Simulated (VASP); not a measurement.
# Cs9Pb8Cl24 (a cell with a defect) in VASP: relaxation of the atoms with PBEsol

Aim: the relaxation of the atoms of Cs9Pb8Cl24 (a cell with a defect) with PBEsol.

All numbers are computed with VASP 6.6.1; they aren't measurements. Logs are shortened: lines on timing, memory, paths and dates and some standing lists are left out, and cuts for length are marked.

## Step 1: The cell of the first run

The cell holds a defect, 41 atoms: a = 11.234 Å, b = 11.234 Å, c = 11.234 Å, α = 90.00°, β = 90.00°, γ = 90.00°.

## Step 2: Relaxation of the atoms, PBEsol

File INCAR:

```
SYSTEM = Cs9Pb8Cl24
  ALGO = Normal
  EDIFF = 1E-7
  EDIFFG = -0.03
  ENCUT = 450
  GGA = PS
  GGA_COMPAT = .FALSE.
  IBRION = 2
  ISIF = 2
  ISMEAR = -1
  ISYM = -1
  KPAR = 1
  LASPH = .TRUE.
  LCHARG = .FALSE.
  LREAL = Auto
  LWAVE = .FALSE.
  NELECT = 360.0
  NELM = 120
  NELMIN = 4
  NSW = 100
  PREC = Accurate
  SIGMA = 0.05
```

File KPOINTS:

```
explicit points
1
Reciprocal
  0.25000000   0.25000000   0.25000000 1
```

File POSCAR:

```
Cs9Pb8Cl24
1.0
   11.2343380000      0.0000000000      0.0000000000
    0.0000000000     11.2343380000      0.0000000000
    0.0000000000      0.0000000000     11.2343380000
Cs Pb Cl
9 8 24
Direct
    0.0011840000      0.0006520000      0.0020850000
    0.9987800000      0.9983260000      0.5002220000
    0.9995190000      0.5002910000      0.9985510000
    0.9973390000      0.5012140000      0.5020510000
    0.4995320000      0.9994010000      0.0011750000
    0.5040510000      0.9990690000      0.4992270000
    0.5002770000      0.5007050000      0.9982090000
    0.4999070000      0.4988420000      0.4980730000
    0.2490560000      0.2504650000      0.4991070000
    0.2466980000      0.2470810000      0.2515290000
    0.2542780000      0.2546310000      0.7511330000
    0.2505540000      0.7492360000      0.2496070000
    0.2482560000      0.7514460000      0.7477830000
    0.7468330000      0.2519350000      0.2502940000
    0.7494810000      0.2488410000      0.7498080000
    0.7487580000      0.7503900000      0.2481240000
    0.7494620000      0.7479190000      0.7526800000
    0.2507500000      0.2508790000      0.0035720000
    0.2509510000      0.7516310000      0.0013540000
    0.2535920000      0.7502210000      0.4990170000
    0.7474250000      0.2500360000      0.0015460000
    0.7512610000      0.2518870000      0.4992160000
    0.7463570000      0.7490870000      0.9979920000
    0.7494090000      0.7489730000      0.4972450000
    0.0006400000      0.2503160000      0.2541370000
    0.9988160000      0.2494510000      0.7509280000
    0.9974750000      0.7506960000      0.2496270000
    0.0033520000      0.7520260000      0.7481000000
    0.4994680000      0.2500450000      0.2514310000
    0.4999960000      0.2503620000      0.7456170000
    0.4989190000      0.7476450000      0.2500590000
    0.5020350000      0.7515760000      0.7509370000
    0.2526340000      0.9965700000      0.2470210000
    0.2523190000      0.0001430000      0.7462060000
    0.2508320000      0.5035590000      0.2531180000
    0.2499290000      0.5003230000      0.7481630000
    0.7526550000      0.9991270000      0.2483870000
    0.7489890000      0.0001620000      0.7521660000
    0.7539520000      0.4984490000      0.2496320000
    0.7496840000      0.5013090000      0.7478770000
    0.2495620000      0.5008850000      0.4999180000
```

Potentials or basis: VASP PAW PBE potentials, release 64 (Cs_sv, Pb_d, Cl).

Command:

```
cat potpaw_PBE.64/Cs_sv/POTCAR potpaw_PBE.64/Pb_d/POTCAR potpaw_PBE.64/Cl/POTCAR > POTCAR
mpirun -np 4 vasp_std > vasp.out
```

OUTCAR:

```text
SYSTEM = Cs9Pb8Cl24
   EDIFF = 1E-7
   EDIFFG = -0.03
   ENCUT = 450
   GGA = PS
   IBRION = 2
   ISIF = 2
   ISMEAR = -1
   ISYM = -1
   LASPH = .TRUE.
   LREAL = Auto
   NELECT = 360.0
   NELM = 120
   NELMIN = 4
   NSW = 100
   PREC = Accurate

 ion  position               nearest neighbor table
   1  0.001  0.001  0.002-
   2  0.999  0.998  0.500-
   3  1.000  0.500  0.999-
   4  0.997  0.501  0.502-  41 2.83
   5  0.500  0.999  0.001-
   6  0.504  0.999  0.499-
   7  0.500  0.501  0.998-
   8  0.500  0.499  0.498-  41 2.81
   9  0.249  0.250  0.499-  10 2.78  41 2.81  11 2.83
  10  0.247  0.247  0.252-  25 2.76   9 2.78  18 2.79  33 2.82  29 2.84  35 2.88
  11  0.254  0.255  0.751-  36 2.76  30 2.76   9 2.83  18 2.84  34 2.86  26 2.87
  12  0.251  0.749  0.250-  35 2.76  33 2.78  19 2.79  31 2.79  20 2.80  27 2.84
  13  0.248  0.751  0.748-  28 2.75  34 2.79  20 2.80  36 2.82  19 2.85  32 2.85
  14  0.747  0.252  0.250-  39 2.77  29 2.78  21 2.79  22 2.80  37 2.84  25 2.85
  15  0.749  0.249  0.750-  38 2.79  26 2.80  30 2.80  22 2.82  21 2.83  40 2.84
  16  0.749  0.750  0.248-  27 2.79  37 2.79  24 2.80  31 2.81  23 2.81  39 2.83
  17  0.749  0.748  0.753-  23 2.76  40 2.77  32 2.78  38 2.83  28 2.85  24 2.87
  18  0.251  0.251  0.004-  10 2.79  11 2.84
  19  0.251  0.752  0.001-  12 2.79  13 2.85
  20  0.254  0.750  0.499-  13 2.80  12 2.80
  21  0.747  0.250  0.002-  14 2.79  15 2.83
  22  0.751  0.252  0.499-  14 2.80  15 2.82
  23  0.746  0.749  0.998-  17 2.76  16 2.81
[... 15 lines left out ...]
  39  0.754  0.498  0.250-  14 2.77  16 2.83
  40  0.750  0.501  0.748-  17 2.77  15 2.84
  41  0.250  0.501  0.500-   8 2.81   9 2.81   4 2.83

IMPORTANT INFORMATION: All symmetrisations will be switched off!
NOSYMM: (Re-)initialisation of all symmetry stuff for point group C_1.

----------------------------------------------------------------------------------------

                                     Primitive cell

  volume of cell :    1417.8897

  direct lattice vectors                    reciprocal lattice vectors
    11.234338000  0.000000000  0.000000000     0.089012811  0.000000000  0.000000000
     0.000000000 11.234338000  0.000000000     0.000000000  0.089012811  0.000000000
     0.000000000  0.000000000 11.234338000     0.000000000  0.000000000  0.089012811

  length of vectors
    11.234338000 11.234338000 11.234338000     0.089012811  0.089012811  0.089012811

  position of ions in fractional coordinates (direct lattice)
     0.001184000  0.000652000  0.002085000
     0.998780000  0.998326000  0.500222000
     0.999519000  0.500291000  0.998551000
     0.997339000  0.501214000  0.502051000
     0.499532000  0.999401000  0.001175000
     0.504051000  0.999069000  0.499227000
[... 33 lines left out ...]
     0.749684000  0.501309000  0.747877000
     0.249562000  0.500885000  0.499918000

  ion indices of the primitive-cell ions
   primitive index   ion index
                 1           1
                 2           2
                 3           3
                 4           4
                 5           5
                 6           6
[... 33 lines left out ...]
                40          40
                41          41

----------------------------------------------------------------------------------------

 KPOINTS: explicit points

Read explicit list of k-points.

 Found      1 k-points:

 Following reciprocal coordinates:
            Coordinates               Weight
  0.250000  0.250000  0.250000      1.000000
   k-points           NKPTS =      1   k-points in BZ     NKDIM =      1   number of bands    NBANDS=    216
   number of dos      NEDOS =    301   number of ions     NIONS =     41
   total plane-waves  NPLWV = 512000
   dimension x,y,z NGX =    80 NGY =   80 NGZ =   80
   dimension x,y,z NGXF=   160 NGYF=  160 NGZF=  160
   ions per type =               9   8  24
   NGX,Y,Z   is equivalent  to a cutoff of  11.84, 11.84, 11.84 a.u.
   NGXF,Y,Z  is equivalent  to a cutoff of  23.68, 23.68, 23.68 a.u.
 SYSTEM =  Cs9Pb8Cl24
   PREC   = accura    normal or accurate (medium, high low for compatibility)
   ISTART =      0    job   : 0-new  1-cont  2-samecut
   ICHARG =      2    charge: 1-file 2-atom 10-const
   ISPIN  =      1    spin polarized calculation?
   LNONCOLLINEAR =      F non collinear calculations
   LSORBIT =      F    spin-orbit coupling
   LASPH  =      T    aspherical Exc in radial PAW
   ENCUT  =  450.0 eV  33.07 Ry    5.75 a.u.  19.43 19.43 19.43*2*pi/ulx,y,z
   NELM   =    120;   NELMIN=  4; NELMDL= -5     # of ELM steps
   EDIFF  = 0.1E-06   stopping-criterion for ELM
   LREAL  =      T    real-space projection
   EDIFFG = -.3E-01   stopping-criterion for IOM
   NSW    =    100    number of steps for IOM
   IBRION =      2    ionic relax: 0-MD 1-quasi-New 2-CG
   NFREE  =      1    steps in history (QN), initial steepest desc. (CG)
   ISIF   =      2    stress and relaxation
   ISYM   =     -1    0-nonsym 1-usesym 2-fastsym
   POTIM  = 0.5000    time-step for ionic-motion
   TEBEG  =    0.0;   TEEND  =   0.0 temperature during run
   PSTRESS=    0.0 pullay stress
   NELECT =     360.0000    total number of electrons
   NUPDOWN=      -1.0000    fix difference up-down
   EMIN   =  10.00;   EMAX   =-10.00  energy-range for DOS
   EFERMI =   0.00;   METHOD = LEGACY
   ISMEAR =    -1;   SIGMA  =   0.05  broadening in eV -4-tet -1-fermi 0-gaus
   EFERMI_NEDOS =   21; number of points for ismear=-14 and -15
   IALGO  =     38    algorithm
   IMIX   =      4    mixing-type and parameters
     AMIX     =   0.40;   BMIX     =  1.00
     AMIX_MAG =   1.60;   BMIX_MAG =  1.00
  volume/ion in A,a.u.               =      34.58       233.38
  Fermi-wavevector in a.u.,A,eV,Ry     =   1.036641  1.958967 14.621141  1.074624
  Thomas-Fermi vector in A             =   2.171041
   LORBIT       =      0    0 simple, 1 ext, 2 COOP (PROOUT), +10 PAW based schemes
   GGA     = PS    functional components
   LHFCALC =     F    Hartree Fock is set to
   AEXX    =    0.0000 exact exchange contribution
   IVDW    =     0    specifies the selected vdW correction
   LEPSILON=     F    determine dielectric tensor
   LRPA    =     F    only Hartree local field effects (RPA)
 conjugate gradient relaxation of ions
 non-spin polarized calculation
  energy-cutoff  :      450.00
  volume of cell :     1417.89
 maximum number of plane-waves:     30736
 NGX is ok and might be reduce to    80

--------------------------------------- Ionic step        1  -------------------------------------------

 number of electron     359.9999989 magnetization

 Free energy of the ion-electron system (eV)
  ---------------------------------------------------
  ext. energy  EPLUGINS =         0.00000000
  ---------------------------------------------------
  free energy    TOTEN  =      -145.87530128 eV

  energy without entropy =     -145.87529994  energy(sigma->0) =     -145.87530061

------------------------ aborting loop because EDIFF is reached ----------------------------------------

  FORCE on cell =-STRESS in cart. coord.  units (eV):
  Direction    XX          YY          ZZ          XY          YZ          ZX
  --------------------------------------------------------------------------------------
  -------------------------------------------------------------------------------------
  Total        1.1117331     -2.8802970     14.6759151     -0.0792957      0.2084650      0.0937035
  in kB        1.2562286     -3.2546583     16.5833901     -0.0896020      0.2355598      0.1058824
  external PRESSURE =       4.8616534 kB  Pullay stress =       0.0000000 kB
[... 206 lines left out ...]
  FREE ENERGIE OF THE ION-ELECTRON SYSTEM (eV)
  ---------------------------------------------------
  free  energy   TOTEN  =      -148.3296220420 eV

  energy  without entropy=     -148.3296220412  energy(sigma->0) =     -148.32962204

[... ionic steps 4 to 46 ...]

--------------------------------------- Ionic step       47  -------------------------------------------

 number of electron     359.9999995 magnetization

------------------------ aborting loop because EDIFF is reached ----------------------------------------

  FORCE on cell =-STRESS in cart. coord.  units (eV):
  Direction    XX          YY          ZZ          XY          YZ          ZX
  --------------------------------------------------------------------------------------
  -------------------------------------------------------------------------------------
  Total       -4.2869313     -2.8284131     -4.1163901     -0.1101362     -0.0553562     -0.1973860
  in kB       -4.8441173     -3.1960308     -4.6514103     -0.1244510     -0.0625510     -0.2230409
  external PRESSURE =      -4.2305194 kB  Pullay stress =       0.0000000 kB
[... 135 lines left out ...]
  energy  without entropy=     -151.8558690892  energy(sigma->0) =     -151.85586909

--------------------------------------- Ionic step       49  -------------------------------------------

 number of electron     359.9999997 magnetization

 Free energy of the ion-electron system (eV)
  ---------------------------------------------------
  ext. energy  EPLUGINS =         0.00000000
  ---------------------------------------------------
  free energy    TOTEN  =      -151.85749044 eV

  energy without entropy =     -151.85749044  energy(sigma->0) =     -151.85749044

 E-fermi :   2.0321     XC(G=0):  -8.0882

 val. band max:        0.7714644004   @ k =   0.2500   0.2500   0.2500
 cond. band min:       4.0241069899   @ k =   0.2500   0.2500   0.2500
 fundamental gap:      3.2526425895
 Fermi energy:         2.0320897300

 k-point     1 :       0.2500    0.2500    0.2500
  band No.  band energies     occupation
      1     -19.7274      2.00000
      2     -19.5084      2.00000
      3     -19.4776      2.00000
      4     -19.2628      2.00000
      5     -19.2574      2.00000
      6     -19.2085      2.00000
[... 184 lines left out ...]
    191       4.9152      0.00000
    192       5.0160      0.00000
 [bands above 192 left out]

------------------------ aborting loop because EDIFF is reached ----------------------------------------

  FORCE on cell =-STRESS in cart. coord.  units (eV):
  Direction    XX          YY          ZZ          XY          YZ          ZX
  --------------------------------------------------------------------------------------
  -------------------------------------------------------------------------------------
  Total       -4.2794082     -2.7489894     -4.0931729     -0.1107891     -0.0445399     -0.2041715
  in kB       -4.8356164     -3.1062842     -4.6251755     -0.1251888     -0.0503289     -0.2307083
  external PRESSURE =      -4.1890253 kB  Pullay stress =       0.0000000 kB
[... 56 lines left out ...]
  FREE ENERGIE OF THE ION-ELECTRON SYSTEM (eV)
  ---------------------------------------------------
  free  energy   TOTEN  =      -151.8574904390 eV

  energy  without entropy=     -151.8574904390  energy(sigma->0) =     -151.85749044

 reached required accuracy - stopping structural energy minimisation
```

Run time: 86 min. Hardware: 4 MPI ranks of Intel Xeon Platinum 8375C at 2.90GHz (Ice Lake), shared host; peak memory 0.42 GiB.

What came out:

```yaml
Free_energy: -151.8575 eV
Energy_gained_by_relaxing: 145.9 meV/atom
Ionic_steps: 49
Largest_force_after_relaxing: 0.019 eV/Å
```

Forces on the atoms (eV/Å):
```
Cs  -0.001  0.000  0.002
Cs  -0.005 -0.007 -0.002
Cs   0.014  0.010  0.001
Cs  -0.008  0.004  0.000
Cs  -0.008 -0.013 -0.005
Cs   0.011  0.000  0.002
Cs  -0.015  0.009  0.004
Cs   0.007  0.001 -0.002
Cs   0.006  0.010  0.012
Pb   0.000  0.011 -0.001
Pb   0.001  0.009  0.010
Pb  -0.003 -0.007 -0.003
Pb   0.001 -0.002 -0.002
Pb   0.000 -0.005 -0.008
Pb  -0.001 -0.010  0.006
Pb   0.000  0.001  0.002
Pb   0.002  0.003  0.004
Cl   0.007 -0.005  0.000
Cl  -0.001 -0.005  0.004
Cl  -0.001 -0.006  0.000
Cl   0.005 -0.012  0.004
Cl   0.009 -0.006 -0.005
Cl  -0.001  0.019 -0.002
Cl   0.000  0.017 -0.006
Cl   0.011  0.000  0.004
Cl  -0.001  0.011  0.003
Cl   0.001 -0.004 -0.004
Cl  -0.003 -0.012 -0.004
Cl  -0.012  0.002  0.015
Cl  -0.004  0.000 -0.018
Cl   0.000 -0.008 -0.002
Cl  -0.002 -0.003  0.001
Cl  -0.002  0.003  0.002
Cl  -0.004  0.012 -0.013
Cl   0.001  0.010 -0.008
Cl   0.003 -0.008  0.012
Cl  -0.001 -0.001  0.004
Cl   0.002 -0.003 -0.004
Cl   0.001 -0.012 -0.009
Cl  -0.007  0.004  0.008
Cl  -0.003 -0.008 -0.003
```

Step by step:
```
step  energy change (eV)  largest force (eV/Å)  pressure (GPa)
   1              0.0000                4.3069            0.49
   3             -2.4543                2.6179            0.31
   5             -3.0062                1.1389            0.13
   7             -3.6520                2.1925           -0.07
   9             -4.0783                1.1183           -0.29
  11             -4.2450                1.0963           -0.34
  13             -4.3562                3.0619           -0.31
  15             -4.7878                0.5138           -0.48
  17             -5.0233                0.7363           -0.58
  19             -5.3778                0.3583           -0.63
  21             -5.5877                0.2983           -0.50
  23             -5.7295                0.2853           -0.56
  25             -5.8054                0.2181           -0.58
  27             -5.8529                0.2859           -0.56
  29             -5.9048                0.1300           -0.52
  31             -5.9336                0.0629           -0.49
  33             -5.9485                0.0531           -0.49
  35             -5.9552                0.0580           -0.49
  37             -5.9602                0.0361           -0.48
  39             -5.9643                0.0433           -0.47
  41             -5.9682                0.0300           -0.45
  43             -5.9709                0.0328           -0.44
  45             -5.9765                0.0310           -0.43
  47             -5.9803                0.0337           -0.42
  49             -5.9822                0.0193           -0.42
```

Final structure:
```xyz
41
Lattice="11.2343 0.0000 0.0000 0.0000 11.2343 0.0000 0.0000 0.0000 11.2343" Properties=species:S:1:pos:R:3 pbc="T T T"
Cs    0.2504    0.3249    0.0189
Cs   10.6105   10.7479    5.5923
Cs   11.1633    6.0021   11.1932
Cs   10.8314    5.4775    5.6273
Cs    5.4217    0.2843    0.0140
Cs    6.2190   10.7674    5.6136
Cs    5.6773    6.0025    0.0078
Cs    6.0259    5.4578    5.6297
Cs    2.7934    1.1434    5.6171
Pb    2.8216    3.3276    2.7364
Pb    2.8257    3.3117    8.5044
Pb    2.8103    8.7087    2.7679
Pb    2.8115    8.7021    8.4501
Pb    8.4254    2.7513    2.8112
Pb    8.4218    2.7441    8.4395
Pb    8.4232    8.3575    2.7596
Pb    8.4252    8.3578    8.4659
Cl    2.9003    2.8812   11.2340
Cl    2.8139    8.9355   11.2257
Cl    2.8133    9.1117    5.6097
Cl    8.3341    2.5445    0.0077
Cl    8.4862    2.7473    5.6248
Cl    8.4198    8.3211   11.2312
Cl    8.4158    8.1380    5.6157
Cl    0.0530    2.7900    3.0381
Cl    0.0445    2.8595    8.2729
Cl   11.2306    8.5021    2.8638
Cl    0.0005    8.4585    8.3454
Cl    5.5887    2.8098    3.1227
Cl    5.5832    2.7527    8.0955
Cl    5.6191    8.4579    2.8606
Cl    5.6227    8.4736    8.3553
Cl    2.8307    0.2592    2.5067
Cl    2.7880    0.2548    8.7388
Cl    2.7707    5.9093    2.0401
Cl    2.8188    5.9084    9.1648
Cl    8.3994   11.1664    2.9574
Cl    8.4355   11.1598    8.2417
Cl    8.4255    5.5568    2.7357
Cl    8.3996    5.5479    8.4771
Cl    2.7996    4.3545    5.6100
```

Caveat: the cell carries a net charge on a neutralising background, which shifts energy and pressure; the cell is charged against a uniform background, so pressure and absolute levels hang on convention; the PAW data sets were made with another functional, which shifts forces and pressure a little; spin-orbit coupling is left out, which moves the levels of the heavy elements.
